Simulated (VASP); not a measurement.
# LiZnCl3 (Pm-3m) in VASP: notebook, part 2 of 2

VASP 6.6.1. Earlier steps stand in the parts before.

## (4) Single point, PBE (22.68 Å³/atom)

This run uses another cell than the first one, of 22.68 Å³/atom.

Contents of INCAR:

```
ALGO     = Normal         # electronic algorithm
EDIFF    = 1E-6           # SCF threshold, eV
ENCUT    = 520            # plane-wave cutoff, eV
GGA      = PE             # functional
ISIF     = 2              # what is computed and relaxed
ISMEAR   = 0              # smearing method
LASPH    = T              # aspherical terms in the spheres
LCHARG   = F              # write CHGCAR
LREAL    = F              # projectors in reciprocal space
LWAVE    = F              # write WAVECAR
NBANDS   = 26             # bands
NELM     = 60             # most SCF steps
PREC     = Accurate       # precision mode
SIGMA    = 0.02           # smearing width, eV
```

Contents of KPOINTS:

```
k-points
0
Gamma
  6 6 6
```

Contents of POSCAR:

```
LiZnCl3
1.0
    4.8406249480      0.0000000000      0.0000000000
    0.0000000000      4.8406249480      0.0000000000
    0.0000000000      0.0000000000      4.8406249480
Li Zn Cl
1 1 3
Direct
    0.5000000000      0.5000000000      0.5000000000
    0.0000000000      0.0000000000      0.0000000000
    0.5000000000      0.0000000000      0.0000000000
    0.0000000000      0.5000000000      0.0000000000
    0.0000000000      0.0000000000      0.5000000000
```

Potentials or basis: VASP PAW PBE potentials, release 64 (Li_sv, Zn, Cl).

Run with:

```sh
cat potpaw_PBE.64/Li_sv/POTCAR potpaw_PBE.64/Zn/POTCAR potpaw_PBE.64/Cl/POTCAR > POTCAR
mpirun -np 1 vasp_std > vasp.out
```

OUTCAR:

```text
EDIFF = 1E-6
   ENCUT = 520
   GGA = PE
   ISIF = 2
   ISMEAR = 0
   LASPH = T
   LREAL = F
   NELM = 60
   PREC = Accurate

 ion  position               nearest neighbor table
   1  0.500  0.500  0.500-
   2  0.000  0.000  0.000-   3 2.42   4 2.42   5 2.42   5 2.42   4 2.42   3 2.42
   3  0.500  0.000  0.000-   2 2.42   2 2.42
   4  0.000  0.500  0.000-   2 2.42   2 2.42
   5  0.000  0.000  0.500-   2 2.42   2 2.42

  LATTYP: Found a simple cubic cell.
 ALAT       =     4.8406249480

  Lattice vectors:

 A1 = (   4.8406249480,   0.0000000000,   0.0000000000)
 A2 = (   0.0000000000,   4.8406249480,   0.0000000000)
 A3 = (   0.0000000000,   0.0000000000,   4.8406249480)

Analysis of symmetry for initial positions (statically):
=====================================================================
 Subroutine PRICEL returns:
 Original cell was already a primitive cell.

 Routine SETGRP: Setting up the symmetry group for a
 simple cubic supercell.

 Subroutine GETGRP returns: Found 48 space group operations
 (whereof 48 operations were pure point group operations)
 out of a pool of 48 trial point group operations.

The static configuration has the point symmetry O_h .

Analysis of symmetry for dynamics (positions and initial velocities):
=====================================================================
 Subroutine PRICEL returns:
 Original cell was already a primitive cell.

 Routine SETGRP: Setting up the symmetry group for a
 simple cubic supercell.

 Subroutine GETGRP returns: Found 48 space group operations
 (whereof 48 operations were pure point group operations)
 out of a pool of 48 trial point group operations.

The dynamic configuration has the point symmetry O_h .

 Subroutine INISYM returns: Found 48 space group operations
 (whereof 48 operations are pure point group operations),
[... 113 lines left out ...]
   EFERMI_NEDOS =   21; number of points for ismear=-14 and -15
   IALGO  =     38    algorithm
   IMIX   =      4    mixing-type and parameters
     AMIX     =   0.40;   BMIX     =  1.00
     AMIX_MAG =   1.60;   BMIX_MAG =  1.00
  volume/ion in A,a.u.               =      22.68       153.08
  Fermi-wavevector in a.u.,A,eV,Ry     =   1.116711  2.110278 16.967064  1.247044
  Thomas-Fermi vector in A             =   2.253328
   LORBIT       =      0    0 simple, 1 ext, 2 COOP (PROOUT), +10 PAW based schemes
   GGA     = PE    functional components
   LHFCALC =     F    Hartree Fock is set to
   AEXX    =    0.0000 exact exchange contribution
   IVDW    =     0    specifies the selected vdW correction
   LEPSILON=     F    determine dielectric tensor
   LRPA    =     F    only Hartree local field effects (RPA)
 non-spin polarized calculation
 Gauss-broadening in eV      SIGMA  =   0.02
  energy-cutoff  :      520.00
  volume of cell :      113.42
 maximum number of plane-waves:      3112
   NGX = 19   NGY = 19   NGZ = 19

 number of electron      36.0000023 magnetization

 Free energy of the ion-electron system (eV)
  ---------------------------------------------------
  ext. energy  EPLUGINS =         0.00000000
  ---------------------------------------------------
  free energy    TOTEN  =       -14.02464607 eV

  energy without entropy =      -14.02464607  energy(sigma->0) =      -14.02464607

 E-fermi :   0.2887     XC(G=0):  -8.2529

 val. band max:        0.1730758362   @ k =   0.5000   0.5000   0.5000
 cond. band min:       1.8791765242   @ k =   0.0000   0.0000   0.0000
 fundamental gap:      1.7061006880
 Fermi energy:         0.2887218703

 k-point     1 :       0.0000    0.0000    0.0000
  band No.  band energies     occupation
      1     -46.2308      2.00000
      2     -14.0458      2.00000
      3     -12.9326      2.00000
      4     -12.9326      2.00000
      5      -4.8964      2.00000
      6      -4.8964      2.00000
[... 569 lines left out ...]
     25       8.7874      0.00000
     26       9.2844      0.00000

------------------------ aborting loop because EDIFF is reached ----------------------------------------

  FORCE on cell =-STRESS in cart. coord.  units (eV):
  Direction    XX          YY          ZZ          XY          YZ          ZX
  --------------------------------------------------------------------------------------
  -------------------------------------------------------------------------------------
  Total        0.8816124      0.8816124      0.8816124     -0.0000000     -0.0000000      0.0000000
  in kB       12.4532861     12.4532861     12.4532861     -0.0000000     -0.0000000      0.0000000
  external PRESSURE =      12.4532861 kB  Pullay stress =       0.0000000 kB

 VOLUME and BASIS-vectors are now :
 -----------------------------------------------------------------------------
  energy-cutoff  :      520.00
  volume of cell :      113.42
      direct lattice vectors                 reciprocal lattice vectors
     4.840624948  0.000000000  0.000000000     0.206584896  0.000000000  0.000000000
     0.000000000  4.840624948  0.000000000     0.000000000  0.206584896  0.000000000
     0.000000000  0.000000000  4.840624948     0.000000000  0.000000000  0.206584896

 POSITION                                       TOTAL-FORCE (eV/Angst)
 -----------------------------------------------------------------------------------
      2.42031      2.42031      2.42031         0.000000      0.000000      0.000000
      0.00000      0.00000      0.00000         0.000000      0.000000      0.000000
      2.42031      0.00000      0.00000         0.000000      0.000000      0.000000
      0.00000      2.42031      0.00000         0.000000      0.000000      0.000000
      0.00000      0.00000      2.42031         0.000000      0.000000      0.000000
 -----------------------------------------------------------------------------------
    total drift:                                0.000000      0.000000     -0.000000

  FREE ENERGIE OF THE ION-ELECTRON SYSTEM (eV)
  ---------------------------------------------------
  free  energy   TOTEN  =       -14.0246460654 eV

  energy  without entropy=      -14.0246460654  energy(sigma->0) =      -14.02464607
```

It took 25 s on 1 thread of Intel Xeon 8481C, shared host; peak memory 0.23 GiB.

Results:

```
Free energy            : -14.0246 eV
Band gap on the k mesh : 1.71 eV (least direct gap 2.34 eV)
```

Caveat: the cutoff is under 1.25 times the usual one of these potentials, so pressure, stress and relaxed cells hold a basis-set (Pulay) error. A k mesh can miss the band edges.

## (5) Single point, PBE (20.58 Å³/atom)

This run uses another cell than the first one, of 20.58 Å³/atom.

Contents of INCAR:

```
ALGO = Normal ; EDIFF = 1E-6
ENCUT = 520 ; GGA = PE
ISIF = 2 ; ISMEAR = 0
LASPH = T ; LCHARG = F
LREAL = F ; LWAVE = F
NBANDS = 26 ; NELM = 100
PREC = Accurate ; SIGMA = 0.02
```

KPOINTS is that of step 4.

POSCAR, as its differences from that of step 4:

```diff
@@ -2,5 +2,5 @@
 1.0
-    4.8406249480      0.0000000000      0.0000000000
-    0.0000000000      4.8406249480      0.0000000000
-    0.0000000000      0.0000000000      4.8406249480
+    4.6860301738      0.0000000000      0.0000000000
+    0.0000000000      4.6860301738      0.0000000000
+    0.0000000000      0.0000000000      4.6860301738
 Li Zn Cl
```

Run with:

```sh
cat potpaw_PBE.64/Li_sv/POTCAR potpaw_PBE.64/Zn/POTCAR potpaw_PBE.64/Cl/POTCAR > POTCAR
mpirun -np 1 vasp_std > vasp.out
```

Run time: 38 s. Hardware: 1 thread of Intel Xeon 8481C, shared host; peak memory 0.23 GiB.

It converged, with:

```yaml
Free_energy: -13.7835 eV
Band_gap_on_the_k_mesh: 1.79 eV (least direct gap 2.71 eV)
```

Levels at points of the mesh, in eV from the valence-band top:
```
           k point  band 15  band 16  band 17  band 18  band 19  band 20  band 21  band 22
(0.00, 0.00, 0.00)    -1.22    -0.92    -0.92    -0.92     1.79     3.99     8.09     8.09
(0.50, 0.00, 0.00)    -1.59    -1.52    -1.00    -1.00     4.97     5.93     6.01     7.78
(0.50, 0.50, 0.00)    -1.52    -1.52    -0.23    -0.02     6.36     6.69     7.29     7.29
(0.50, 0.50, 0.50)    -0.21    -0.21     0.00     0.00     4.47     6.61     6.61     6.61
```

Caveat: the cutoff is under 1.25 times the usual one of these potentials, so pressure, stress and relaxed cells hold a basis-set (Pulay) error.

## (6) Overview

| level | cell | k mesh | smearing | gap on the mesh (eV) |
| --- | --- | --- | --- | --- |
| r2SCAN | a = 4.890 Å, 5 atoms | 6 × 6 × 6 | gaussian 0.02 eV | 2.28 |
| PBE | a = 4.901 Å, 5 atoms | 4 × 4 × 4 | gaussian 0.1 eV | 1.61 |
| PBE | a = 4.841 Å, 5 atoms | 6 × 6 × 6 | gaussian 0.02 eV | 1.71 |
| PBE | a = 4.686 Å, 5 atoms | 6 × 6 × 6 | gaussian 0.02 eV | 1.79 |

Alike in all rows: task single point; potentials or basis VASP PAW PBE potentials, release 64 (Li_sv, Zn, Cl); no spin polarisation; cutoff (eV) 520.

Caveats: the cutoff is under 1.25 times the usual one of these potentials, so pressure, stress and relaxed cells hold a basis-set (Pulay) error; the PAW data sets were made with another functional, which shifts forces and pressure a little (at least some runs).

Total energies depend on the potentials used, so only differences within one code and one set of settings carry meaning.
